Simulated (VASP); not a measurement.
Hf: single point with PBEsol

The system is Hf.

```xyz
1
Lattice="-1.8050 1.8050 1.7509 1.8050 -1.8050 1.7509 1.8050 1.8050 -1.7509" Properties=species:S:1:pos:R:3 pbc="T T T"
Hf    0.0000    0.0000    0.0000
```

This cell differs from its parent crystal: zz strain of -3 %.

```json
{
 "Program": "VASP 6.6.1",
 "Task": "single point",
 "Functional": "PBEsol",
 "Potentials or basis": "VASP PAW PBE potentials, release 64 (Hf_pv)",
 "Cutoff": "500 eV",
 "k mesh": "14 × 14 × 14",
 "Occupations": "fermi-dirac, width 0.05 eV",
 "Spin": "no spin polarisation",
 "Dipole correction": "no",
 "Further INCAR settings": "ALGO = Normal; EDIFF = 1e-06; NBANDS = 11"
}
```

The pressure is -6.9 GPa and the band gap on the k mesh is zero (bands 5 and 6 overlap by 2.16 eV).

Stress tensor (GPa, compression positive):
```
-6.31  0.00  0.00
 0.00 -6.31  0.00
 0.00  0.00 -8.17
```

Levels at points of the mesh, in eV from the Fermi level:
```tsv
k point	band 2	band 3	band 4	band 5	band 6	band 7	band 8	band 9
(0.00, 0.00, 0.00)	-29.85	-29.85	-6.97	1.29	1.62	1.62	4.00	4.46
(0.50, 0.00, 0.00)	-30.11	-29.86	-3.30	-0.58	1.09	4.14	5.17	7.46
(0.50, 0.50, 0.00)	-30.09	-29.84	-3.35	-0.23	0.91	3.76	4.89	7.39
(0.50, 0.50, 0.50)	-30.41	-30.36	-2.51	-2.44	6.61	6.61	6.71	6.85
```

Run time: 23 s on 1 thread of Intel(R) Xeon(R) Processor (Emerald Rapids) (shared host), peak memory 0.18 GiB.

Caveat: the cell differs from its parent crystal (zz strain of -3 %); the cell stands under tension; the PAW data sets were made with another functional, which shifts forces and pressure a little; spin-orbit coupling is left out, which moves the levels of the heavy elements.
